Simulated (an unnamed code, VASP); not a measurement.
# Two plane-wave programs on W3C

Contents of INCAR:

```
SYSTEM = W3C
  PREC = Accurate
  ENCUT = 600
  EDIFF = 1E-7
  ISMEAR = 0
  SIGMA = 0.1
  LREAL = .False.
  LASPH = .True.
  NELM = 60
  ALGO = Normal
  ISIF = 3
  LWAVE = .False.
  LCHARG = .False.
  GGA = PE
  IBRION = 2
  NSW = 90
  EDIFFG = -0.04
```

Contents of KPOINTS:

```
Automatic mesh
0
Gamma
  6 6 6
  0 0 0
```

The input POSCAR:

```
W3C
1.0
    3.7731492751      0.0000000000      0.0000000000
    0.0000000000      3.7731492751      0.0000000000
    0.0000000000      0.0000000000      3.7343665668
W C
3 1
Direct
    0.0000000000      0.5000000000      0.5000000000
    0.5000000000      0.0000000000      0.5000000000
    0.5000000000      0.5000000000      0.0000000000
    0.0000000000      0.0000000000      0.0000000000
```

Input for the unnamed code:

```yaml
crystal:
  lattice:
    - [3.7731492751, 0.0, 0.0]
    - [0.0, 3.7731492751, 0.0]
    - [0.0, 0.0, 3.7343665668]
  atoms:
    - { symbol: W, position: [0.0, 0.5, 0.5] }
    - { symbol: W, position: [0.5, 0.0, 0.5] }
    - { symbol: W, position: [0.5, 0.5, 0.0] }
    - { symbol: C, position: [0.0, 0.0, 0.0] }
basis:
  ecutwfc: 420
kpoints:
  mp_grid: { grid: [6, 6, 6] }
hamiltonian:
  xc: pbe
scf:
  occupations: { method: gaussian, width: 0.1 }
  lower_state_search: "off"
output:
  forces: true
  stress: true
  eigenvalues: true
relax:
  adjacent_minimum: "off"
  f_tol: 0.04
  max_steps: 70
  cell: { stress_tol: 0.4 }
```

Alike in both runs: task relaxation of cell and atoms; functional PBE; k mesh 6 × 6 × 6; occupations gaussian, width 0.1 eV; no spin polarisation.

|  | VASP | unnamed code |
| --- | --- | --- |
| version | VASP 6.6.1 | unnamed code |
| potentials or method | VASP PAW PBE potentials, release 64 (W_sv, C) | scalar-relativistic, plane waves, PAW |
| plane-wave cutoff (eV) | 600 | 420 |
| valence electrons in the cell | 46 | 46 |

```tsv
	VASP	unnamed code	unnamed code less VASP
gap on the k mesh at the Fermi level, each at its own relaxed structure (eV)	none	none	-
relaxed volume (Å³/atom)	14.09	14.05	-0.045
relaxed length of the cell vector where the two differ most in proportion (Å)	3.099	3.088	-0.0102
```

A gap of «none» marks a metal or a gap that the smearing closes.

Spin-orbit coupling is off throughout.

Time and hardware:

|  | unnamed code | VASP |
| --- | --- | --- |
| wall time | 123 s | not given |
| run on | 1 thread | 1 core |
| processor | not recorded | Intel Xeon 6975P-C (Granite Rapids) |
| launch command | `dft run input.yaml --threads 1 --pin off --max-ram 2560MiB --backend cpu --events-out ev --progress --plain --runs-dir out` | `mpirun -np 1 vasp_std > vasp.out` |

Each time is that of a single run on a shared host, so it is rough. The unnamed code's time covers its whole relaxation, of 14 steps. The unnamed code was a development build.
